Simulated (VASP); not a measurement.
Write the native input for VASP 6.6.1 that does the following.

```yaml
Task: relaxation of the atoms
Functional: PBEsol
Potentials_or_basis: VASP PAW PBE potentials, release 64 (Mg, S)
Cutoff: 520 eV
k_mesh: 6 × 6 × 6
Occupations: gaussian, width 0.02 eV
Spin: no spin polarisation
Dipole_correction: no
Further_INCAR_settings: ALGO = Normal; EDIFF = 1e-07; IBRION = 2; EDIFFG = -0.002; NSW = 60
```

The structure of MgS lies in POSCAR:

```
MgS
1.0
   -0.0235475128      2.8092182776      2.8092182776
    2.8092182776     -0.0235475128      2.8092182776
    2.8092182776      2.8092182776     -0.0235475128
Mg S
1 1
Direct
    0.0000000000      0.0000000000      0.0000000000
    0.2500000000      0.2500000000      0.2500000000
```

This cell differs from its parent crystal: strained cell.

These files were run (other wordings do the same):

INCAR

```
SYSTEM = MgS
PREC = Accurate
ENCUT = 520
EDIFF = 1E-7
ISMEAR = 0
SIGMA = 0.02
LREAL = .FALSE.
LASPH = .TRUE.
NELM = 120
ALGO = Normal
ISIF = 2
LWAVE = .FALSE.
LCHARG = .FALSE.
GGA = PS
IBRION = 2
NSW = 60
EDIFFG = -0.002
GGA_COMPAT = .FALSE.
NELMIN = 4
```

KPOINTS

```
Automatic mesh
0
G
  6 6 6
  0 0 0
```

Potentials or basis: VASP PAW PBE potentials, release 64 (Mg, S).

The run is started by

```bash
$ cat potpaw_PBE.64/Mg/POTCAR potpaw_PBE.64/S/POTCAR > POTCAR
$ mpirun -np 1 vasp_std > vasp.out
```

Results of the run:

```json
{
  "Energy gained by relaxing": "0.4 meV/atom",
  "Ionic steps": "3",
  "Pressure after relaxing": "0.2 GPa",
  "Band gap on the k mesh": "3.29 eV"
}
```

Caveat: the cell differs from its parent crystal (strained cell); the PAW data sets were made with another functional, which shifts forces and pressure a little.

It took 23 s on 1 thread of Intel Xeon 8481C, with other jobs on the host, peak memory 0.17 GiB.
